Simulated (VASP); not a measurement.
Runs of VASP 6.6.1 on GaAs. The structure is that of space group F-43m (No. 216), or close to it. The cells are those of the table. 

```csv
task,cell,k mesh,smearing,gap on the mesh (eV),pressure (GPa)
single point,"a = 4.002 Å, angles 60.0°, 2 atoms",10 × 10 × 10,gaussian 0.02 eV,0.43,0.2
relaxation of cell and atoms,"relaxed from a = 3.997 Å, angles 60.0°, 2 atoms",10 × 10 × 10,gaussian 0.02 eV,0.42,0.0
single point,"a = 4.002 Å, angles 60.0°, 2 atoms",10 × 10 × 10,gaussian 0.01 eV,0.43,0.2
single point,"a = 3.997 Å, angles 60.0°, 2 atoms",6 × 6 × 6,gaussian 0.1 eV,(a),0.4
```

Alike in all rows: level PBEsol; potentials or basis VASP PAW PBE potentials, release 64 (Ga_d, As); no spin polarisation; cutoff (eV) 500.

**Question.** Fill in the values left out.

**Answer.** (a) 0.46.

Caveats: semilocal functionals underestimate gaps, and a narrow one can read as zero; the PAW data sets were made with another functional, which shifts forces and pressure a little.

A k mesh can miss the band edges, and the runs leave out spin-orbit coupling on As, Ga.

Wall time of the runs with 2 atoms in the input: PBEsol single point (3 runs), 8.9 to 30 s each; PBEsol cell relaxation, 44 s. They ran on one MPI rank of Intel Xeon Platinum 8488C (Sapphire Rapids). Launch command: `mpirun -np 1 vasp_std > vasp.out`. This isn't a like-for-like benchmark. The hosts were shared with other jobs, which can slow a run.
